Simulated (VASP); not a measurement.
# Be3ZnSe4 (Amm2) in VASP: single point with PBE

Aim: the single point of Be3ZnSe4 with PBE.

All numbers are computed with VASP 6.6.1; they aren't measurements. Logs are shortened: lines on timing, memory, paths and dates and some standing lists are left out, and cuts for length are marked.

### Step 1. The cell of the first run

Symmetry: Amm2, No. 38, orthorhombic system. The conventional cell has a = 3.792 Å, b = 7.551 Å, c = 10.545 Å, α = 90.00°, β = 90.00°, γ = 90.00°. Be (site symmetry m) has 4 Se at 2.22 to 2.31 Å within 2.9 Å. Be (site symmetry mm2) has 4 Se at 2.27 to 2.31 Å within 3.0 Å. Within 3.2 Å of Zn (site symmetry mm2) lie 4 Se at 2.41 Å. Se (site symmetry mm2) has 4 Be at 2.31 Å within 3.0 Å. Within 3.0 Å of Se (site symmetry m) lie 3 Be at 2.27 Å and 1 Zn at 2.41 Å. Within 2.9 Å of Se (site symmetry mm2) lie 2 Be at 2.22 Å and 2 Zn at 2.41 Å.

The cell was generated, and may not be a known phase.

### Step 2. Single point, PBE

File INCAR:

```
SYSTEM = Be3ZnSe4
ALGO = Normal ; EDIFF = 1E-6
ENCUT = 600 ; GGA = PE
GGA_COMPAT = .False. ; ISIF = 2
ISMEAR = 0 ; LASPH = .True.
LCHARG = .True. ; LELF = .True.
LREAL = .False. ; LVHAR = .True.
LWAVE = .False. ; NBANDS = 31
NELM = 120 ; PREC = Accurate
SIGMA = 0.15
```

File KPOINTS:

```
k-points
0
Gamma
  3 2 2
  0 0 0
```

File POSCAR:

```
Be3ZnSe4
1.0
    3.7922742687      0.0000000000      0.0000000000
    0.0000000000      3.7757170331      5.2726297514
    0.0000000000     -3.7757170331      5.2726297514
Be Zn Se
3 1 4
Direct
    0.0000000000      0.3753781271      0.8755468385
    0.0000000000      0.8755468385      0.3753781271
    0.5000000000      0.8741928172      0.8741928172
    0.5000000000      0.3741448263      0.3741448263
    0.0000000000      0.9999028118      0.9999028118
    0.5000000000      0.9810012424      0.5050472659
    0.5000000000      0.5050472659      0.9810012424
    0.0000000000      0.5147850409      0.5147850409
```

Potentials or basis: VASP PAW PBE potentials, release 64 (Be, Zn, Se).

Run with:

```
$ cat potpaw_PBE.64/Be/POTCAR potpaw_PBE.64/Zn/POTCAR potpaw_PBE.64/Se/POTCAR > POTCAR
$ mpirun -np 1 vasp_std > vasp.out
```

OUTCAR:

```text
SYSTEM = Be3ZnSe4
   EDIFF = 1E-6
   ENCUT = 600
   GGA = PE
   ISIF = 2
   ISMEAR = 0
   LASPH = .True.
   LREAL = .False.
   NELM = 120
   PREC = Accurate

 ion  position               nearest neighbor table
   1  0.000  0.375  0.876-   8 2.22   7 2.27   7 2.27   5 2.31
   2  0.000  0.876  0.375-   8 2.22   6 2.27   6 2.27   5 2.31
   3  0.500  0.874  0.874-   6 2.27   7 2.27   5 2.31   5 2.31
   4  0.500  0.374  0.374-   8 2.41   8 2.41   6 2.41   7 2.41
   5  0.000  1.000  1.000-   1 2.31   2 2.31   3 2.31   3 2.31
   6  0.500  0.981  0.505-   2 2.27   2 2.27   3 2.27   4 2.41
   7  0.500  0.505  0.981-   1 2.27   1 2.27   3 2.27   4 2.41
   8  0.000  0.515  0.515-   1 2.22   2 2.22   4 2.41   4 2.41

  LATTYP: Found a base centered orthorhombic cell.
 ALAT       =     7.5514340662
 B/A-ratio  =     1.3964578662
 C/A-ratio  =     0.5021925949

  Lattice vectors:

 A1 = (   0.0000000000,   3.7757170331,  -5.2726297514)
 A2 = (   0.0000000000,   3.7757170331,   5.2726297514)
 A3 = (   3.7922742687,   0.0000000000,   0.0000000000)

Analysis of symmetry for initial positions (statically):
=====================================================================
 Subroutine PRICEL returns:
 Original cell was already a primitive cell.

 Routine SETGRP: Setting up the symmetry group for a
 base centered orthorhombic supercell.

 Subroutine GETGRP returns: Found  4 space group operations
 (whereof  4 operations were pure point group operations)
 out of a pool of  8 trial point group operations.

The static configuration has the point symmetry C_2v.

Analysis of symmetry for dynamics (positions and initial velocities):
=====================================================================
 Subroutine PRICEL returns:
 Original cell was already a primitive cell.

 Routine SETGRP: Setting up the symmetry group for a
 base centered orthorhombic supercell.

 Subroutine GETGRP returns: Found  4 space group operations
 (whereof  4 operations were pure point group operations)
 out of a pool of  8 trial point group operations.

The dynamic configuration has the point symmetry C_2v.

 Subroutine INISYM returns: Found  4 space group operations
 (whereof  4 operations are pure point group operations),
 and found     1 'primitive' translations

----------------------------------------------------------------------------------------

                                     Primitive cell

  volume of cell :     150.9929

  direct lattice vectors                    reciprocal lattice vectors
     3.792274269  0.000000000  0.000000000     0.263694008  0.000000000  0.000000000
     0.000000000  3.775717033  5.272629751     0.000000000  0.132425178  0.094829340
     0.000000000 -3.775717033  5.272629751     0.000000000 -0.132425178  0.094829340

  length of vectors
     3.792274269  6.485110917  6.485110917     0.263694008  0.162877351  0.162877351

  position of ions in fractional coordinates (direct lattice)
     0.000000000  0.375378127  0.875546838
     0.000000000  0.875546838  0.375378127
     0.500000000  0.874192817  0.874192817
     0.500000000  0.374144826  0.374144826
     0.000000000  0.999902812  0.999902812
     0.500000000  0.981001242  0.505047266
     0.500000000  0.505047266  0.981001242
     0.000000000  0.514785041  0.514785041

  ion indices of the primitive-cell ions
   primitive index   ion index
                 1           1
                 2           2
                 3           3
                 4           4
                 5           5
                 6           6
                 7           7
                 8           8

----------------------------------------------------------------------------------------

 KPOINTS: k-points

Automatic generation of k-mesh.
 Grid dimensions read from file:
 generate k-points for:    3    2    2

 Generating k-lattice:

  Cartesian coordinates                     Fractional coordinates (reciprocal lattice)
     0.087898003  0.000000000  0.000000000     0.333333333  0.000000000  0.000000000
     0.000000000  0.066212589  0.047414670     0.000000000  0.500000000 -0.000000000
     0.000000000 -0.066212589  0.047414670     0.000000000 -0.000000000  0.500000000

  Length of vectors
     0.087898003  0.081438676  0.081438676

  Shift w.r.t. Gamma in fractional coordinates (k-lattice)
     0.000000000  0.000000000  0.000000000

 Subroutine IBZKPT returns following result:
 ===========================================

 Found      6 irreducible k-points:

 Following reciprocal coordinates:
            Coordinates               Weight
  0.000000  0.000000  0.000000      1.000000
  0.333333  0.000000  0.000000      2.000000
  0.000000  0.500000  0.000000      2.000000
  0.333333  0.500000  0.000000      4.000000
  0.000000  0.500000  0.500000      1.000000
  0.333333  0.500000  0.500000      2.000000
   k-points           NKPTS =      6   k-points in BZ     NKDIM =      6   number of bands    NBANDS=     31
   number of dos      NEDOS =    301   number of ions     NIONS =      8
   total plane-waves  NPLWV =  87480
   dimension x,y,z NGX =    30 NGY =   54 NGZ =   54
   dimension x,y,z NGXF=    60 NGYF=  108 NGZF=  108
   ions per type =               3   1   4
   NGX,Y,Z   is equivalent  to a cutoff of  13.15, 13.84, 13.84 a.u.
   NGXF,Y,Z  is equivalent  to a cutoff of  26.30, 27.69, 27.69 a.u.
 SYSTEM =  Be3ZnSe4
   PREC   = accura    normal or accurate (medium, high low for compatibility)
   ISTART =      0    job   : 0-new  1-cont  2-samecut
   ICHARG =      2    charge: 1-file 2-atom 10-const
   ISPIN  =      1    spin polarized calculation?
   LNONCOLLINEAR =      F non collinear calculations
   LSORBIT =      F    spin-orbit coupling
   LASPH  =      T    aspherical Exc in radial PAW
   ENCUT  =  600.0 eV  44.10 Ry    6.64 a.u.   7.57 12.95 12.95*2*pi/ulx,y,z
   NELM   =    120;   NELMIN=  2; NELMDL= -5     # of ELM steps
   EDIFF  = 0.1E-05   stopping-criterion for ELM
   LREAL  =      F    real-space projection
   EDIFFG = 0.1E-04   stopping-criterion for IOM
   NSW    =      0    number of steps for IOM
   IBRION =     -1    ionic relax: 0-MD 1-quasi-New 2-CG
   NFREE  =      0    steps in history (QN), initial steepest desc. (CG)
   ISIF   =      2    stress and relaxation
   ISYM   =      2    0-nonsym 1-usesym 2-fastsym
   POTIM  = 0.5000    time-step for ionic-motion
   TEBEG  =    0.0;   TEEND  =   0.0 temperature during run
   PSTRESS=    0.0 pullay stress
   NELECT =      42.0000    total number of electrons
   NUPDOWN=      -1.0000    fix difference up-down
   EMIN   =  10.00;   EMAX   =-10.00  energy-range for DOS
   EFERMI =   0.00;   METHOD = LEGACY
   ISMEAR =     0;   SIGMA  =   0.15  broadening in eV -4-tet -1-fermi 0-gaus
   EFERMI_NEDOS =   21; number of points for ismear=-14 and -15
   IALGO  =     38    algorithm
   IMIX   =      4    mixing-type and parameters
     AMIX     =   0.40;   BMIX     =  1.00
     AMIX_MAG =   1.60;   BMIX_MAG =  1.00
  volume/ion in A,a.u.               =      18.87       127.37
  Fermi-wavevector in a.u.,A,eV,Ry     =   1.068659  2.019473 15.538287  1.142032
  Thomas-Fermi vector in A             =   2.204314
   LORBIT       =      0    0 simple, 1 ext, 2 COOP (PROOUT), +10 PAW based schemes
   GGA     = PE    functional components
   LHFCALC =     F    Hartree Fock is set to
   AEXX    =    0.0000 exact exchange contribution
   IVDW    =     0    specifies the selected vdW correction
   LEPSILON=     F    determine dielectric tensor
   LRPA    =     F    only Hartree local field effects (RPA)
 non-spin polarized calculation
 Gauss-broadening in eV      SIGMA  =   0.15
  energy-cutoff  :      600.00
  volume of cell :      150.99
 maximum number of plane-waves:      5062
 NGX is ok and might be reduce to    30
   NGX = 15   NGY = 25   NGZ = 25

 number of electron      42.0000011 magnetization

 Free energy of the ion-electron system (eV)
  ---------------------------------------------------
  ext. energy  EPLUGINS =         0.00000000
  ---------------------------------------------------
  free energy    TOTEN  =       -32.09694585 eV

  energy without entropy =      -32.09694585  energy(sigma->0) =      -32.09694585

 E-fermi :   3.5377     XC(G=0):  -9.3090

 val. band max:        2.8136748111   @ k =   0.0000   0.0000   0.0000
 cond. band min:       5.3031212180   @ k =   0.0000   0.0000   0.0000
 fundamental gap:      2.4894464069
 Fermi energy:         3.5377133045

 k-point     1 :       0.0000    0.0000    0.0000
  band No.  band energies     occupation
      1     -10.8528      2.00000
      2      -9.7127      2.00000
      3      -9.6884      2.00000
      4      -9.2812      2.00000
      5      -3.6484      2.00000
      6      -3.5867      2.00000
[... 23 lines left out ...]
     30       8.5000      0.00000
     31       8.6854      0.00000

 k-point     2 :       0.3333    0.0000    0.0000
  band No.  band energies     occupation
      1     -10.2845      2.00000
      2      -9.4405      2.00000
      3      -9.4400      2.00000
      4      -9.3825      2.00000
      5      -3.6571      2.00000
      6      -3.5181      2.00000
[... 23 lines left out ...]
     30       9.5802      0.00000
     31      10.4689      0.00000

 k-point     3 :       0.0000    0.5000    0.0000
  band No.  band energies     occupation
      1     -10.4475      2.00000
      2     -10.2586      2.00000
      3      -9.5361      2.00000
      4      -9.4701      2.00000
      5      -3.7018      2.00000
      6      -3.6532      2.00000
[... 23 lines left out ...]
     30       9.0657      0.00000
     31       9.5992      0.00000

 k-point     4 :       0.3333    0.5000    0.0000
  band No.  band energies     occupation
      1      -9.9707      2.00000
      2      -9.8206      2.00000
      3      -9.4381      2.00000
      4      -9.3881      2.00000
      5      -3.6534      2.00000
      6      -3.5882      2.00000
[... 23 lines left out ...]
     30       9.6466      0.00000
     31      10.1196      0.00000

 k-point     5 :       0.0000    0.5000    0.5000
  band No.  band energies     occupation
      1     -10.3090      2.00000
      2     -10.0519      2.00000
      3      -9.7520      2.00000
      4      -9.7116      2.00000
      5      -3.7230      2.00000
      6      -3.6581      2.00000
[... 23 lines left out ...]
     30       9.5546      0.00000
     31       9.7603      0.00000

 k-point     6 :       0.3333    0.5000    0.5000
  band No.  band energies     occupation
      1      -9.9366      2.00000
      2      -9.7731      2.00000
      3      -9.4671      2.00000
      4      -9.4292      2.00000
      5      -3.6166      2.00000
      6      -3.6001      2.00000
[... 23 lines left out ...]
     30       8.9270      0.00000
     31       9.3861      0.00000

------------------------ aborting loop because EDIFF is reached ----------------------------------------

  FORCE on cell =-STRESS in cart. coord.  units (eV):
  Direction    XX          YY          ZZ          XY          YZ          ZX
  --------------------------------------------------------------------------------------
  -------------------------------------------------------------------------------------
  Total        0.4855522      0.2386469      0.3892672      0.0000000      0.0000000      0.0000000
  in kB        5.1521684      2.5322695      4.1304931      0.0000000      0.0000000      0.0000000
  external PRESSURE =       3.9383103 kB  Pullay stress =       0.0000000 kB

 VOLUME and BASIS-vectors are now :
 -----------------------------------------------------------------------------
  energy-cutoff  :      600.00
  volume of cell :      150.99
      direct lattice vectors                 reciprocal lattice vectors
     3.792274269  0.000000000  0.000000000     0.263694008  0.000000000  0.000000000
     0.000000000  3.775717033  5.272629751     0.000000000  0.132425178  0.094829340
     0.000000000 -3.775717033  5.272629751     0.000000000 -0.132425178  0.094829340

 POSITION                                       TOTAL-FORCE (eV/Angst)
 -----------------------------------------------------------------------------------
      0.00000     -1.88850      6.59566         0.000000      0.005233     -0.001159
      0.00000      1.88850      6.59566         0.000000     -0.005233     -0.001159
      1.89614      0.00000      9.21859         0.000000     -0.000000      0.011274
      1.89614      0.00000      3.94545         0.000000     -0.000000      0.003019
      0.00000      0.00000     10.54423         0.000000     -0.000000     -0.037270
      1.89614      1.79707      7.83538         0.000000     -0.061419     -0.005836
      1.89614     -1.79707      7.83538         0.000000      0.061419     -0.005836
      0.00000      0.00000      5.42854         0.000000     -0.000000      0.036966
 -----------------------------------------------------------------------------------
    total drift:                                0.000000     -0.000000      0.001055

  FREE ENERGIE OF THE ION-ELECTRON SYSTEM (eV)
  ---------------------------------------------------
  free  energy   TOTEN  =       -32.0969458460 eV

  energy  without entropy=      -32.0969458460  energy(sigma->0) =      -32.09694585
```

It took 56 s on 1 thread of Intel Xeon 8259CL, shared host; peak memory 0.29 GiB.

Results:

```
Free energy            : -32.0969 eV
Pressure               : 0.4 GPa
Largest force          : 0.062 eV/Å
Band gap on the k mesh : 2.49 eV
```

Forces in eV/Å, atoms in the order of the input:
```
Be   0.000  0.005 -0.001
Be   0.000 -0.005 -0.001
Be   0.000  0.000  0.011
Zn   0.000  0.000  0.003
Se   0.000  0.000 -0.037
Se   0.000 -0.061 -0.006
Se   0.000  0.061 -0.006
Se   0.000  0.000  0.037
```

Levels at points of the mesh, in eV from the valence-band top:
```tsv
k point	band 18	band 19	band 20	band 21	band 22	band 23	band 24	band 25
(0.00, 0.00, 0.00)	-1.07	-0.13	-0.11	0.00	2.49	2.90	3.41	3.65
(0.00, 0.50, 0.00)	-1.03	-0.91	-0.45	-0.36	3.54	3.61	3.76	3.98
(0.00, 0.50, 0.50)	-1.68	-1.58	-1.33	-0.75	3.33	3.67	4.34	4.85
```

Caveat: the k points lie up to 0.55 Å⁻¹ apart.
